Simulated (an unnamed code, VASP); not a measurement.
**Two plane-wave programs on B3C2**

```xyz
10
Lattice="1.3644 2.3628 -0.0137 -4.1180 2.3765 0.0155 -0.0363 -1.5973 7.2815" Properties=species:S:1:pos:R:3 pbc="T T T"
B    -0.0164    1.5935    1.5109
B    -2.7616    1.6031    1.6040
B    -0.0323    1.5416    5.7579
B    -2.7696    1.5458    5.6938
B    -1.0379    2.1739   -0.0131
B    -0.3388    0.1958    0.0140
C    -1.4118    0.7626    5.7454
C    -2.7243    3.0956    5.8142
C    -0.0013    0.0097    1.5370
C    -1.4424    2.4160    1.4701
```

Change from the starting cell: cell x2, atoms moved at random (sigma 0.15 Å) and cell strained at random (1.5 %), then relaxed without symmetry.

Alike in both runs: functional PBE; k mesh 8 × 6 × 8; occupations gaussian, width 0.2 eV; no spin polarisation.

The unnamed code relaxed the structure, and its values are those at the end. VASP's run is a single point on that final structure, the one shown.

```csv
,VASP,unnamed code
version,VASP 6.6.1,unnamed code
potentials or method,"VASP PAW PBE potentials, release 64 (B, C)","scalar-relativistic, plane waves, PAW"
plane-wave cutoff (eV),520,420
valence electrons in the cell,34,34
```

|  | VASP | unnamed code | unnamed code less VASP |
| --- | --- | --- | --- |
| gap on the k mesh at the Fermi level (eV) | none | none | - |
| pressure (GPa) | 0.1 | 0.0 | -0.15 |
| rms of the force components (eV/Å) | 0.008 | 0.003 | -0.0050 |

A gap of «none» marks a metal or a gap that the smearing closes.

Run times:

|  | unnamed code | VASP |
| --- | --- | --- |
| wall time | 19 min | not given |
| run on | 1 thread | 1 core |
| processor | Intel Xeon at 2.5 GHz (Skylake/Cascade Lake) | Intel Xeon 8259CL |
| launch command | `dft run input.yaml --threads 1 --pin off --max-ram 2560MiB --backend cpu --events-out ev --progress --plain --runs-dir out` | `mpirun -np 1 vasp_std > vasp.out` |

Each time is that of a single run on a shared host, so it is rough. The unnamed code's time covers its whole relaxation, of 13 steps. The unnamed code was a development build. These times show the scale of the cost.
